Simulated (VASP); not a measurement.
Wanted: the native input for a VASP 6.6.1 run.

| Quantity | Value |
| --- | --- |
| Task | single point |
| Functional | PBE |
| Dispersion | D3(BJ) |
| Potentials or basis | VASP PAW PBE potentials, release 64 (W_sv, S) |
| Cutoff | 400 eV |
| k mesh | 12 × 12 × 1 |
| Occupations | gaussian, width 0.02 eV |
| Spin | no spin polarisation |
| Dipole correction | yes |
| Further INCAR settings | ALGO = Normal; EDIFF = 1e-06; NBANDS = 20; NELMDL = -8 |

The structure of WS2 lies in POSCAR:

```
WS2
1.0
    3.0330000000      0.0000000000      0.0000000000
   -1.5165000000      2.6266550497      0.0000000000
    0.0000000000      0.0000000000     32.0000000000
W S
1 2
Direct
    0.0000000000      0.0000000000      0.5000000000
    0.3333333333      0.6666666667      0.5505312500
    0.3333333333      0.6666666667      0.4494687500
```

These files were run (other wordings do the same):

INCAR

```
SYSTEM = WS2
ALGO = Normal ; DIPOL = 0.5 0.5 0.500
EDIFF = 1E-6 ; ENCUT = 400
GGA = PE ; GGA_COMPAT = .FALSE.
IDIPOL = 3 ; ISIF = 2
ISMEAR = 0 ; IVDW = 12
LASPH = .TRUE. ; LCHARG = .FALSE.
LDIPOL = .TRUE. ; LREAL = .FALSE.
LWAVE = .FALSE. ; NBANDS = 20
NELM = 120 ; NELMDL = -8
PREC = Accurate ; SIGMA = 0.02
```

KPOINTS

```
k-points
0
G
  12 12 1
  0 0 0
```

Potentials or basis: VASP PAW PBE potentials, release 64 (W_sv, S).

Command:

```sh
$ cat potpaw_PBE.64/W_sv/POTCAR potpaw_PBE.64/S/POTCAR > POTCAR
$ mpirun -np 1 vasp_std > vasp.out
```

Results of the run:

The largest force is 0.139 eV/Å, the band gap on the k mesh is 1.76 eV (least direct gap 2.57 eV) and the dispersion energy per atom is -0.335 eV.

Caveat: spin-orbit coupling is left out, which moves the levels of the heavy elements.

Wall time 94 s on 1 thread of Intel(R) Xeon(R) Processor (Emerald Rapids), with other jobs on the host, peak memory 0.29 GiB.
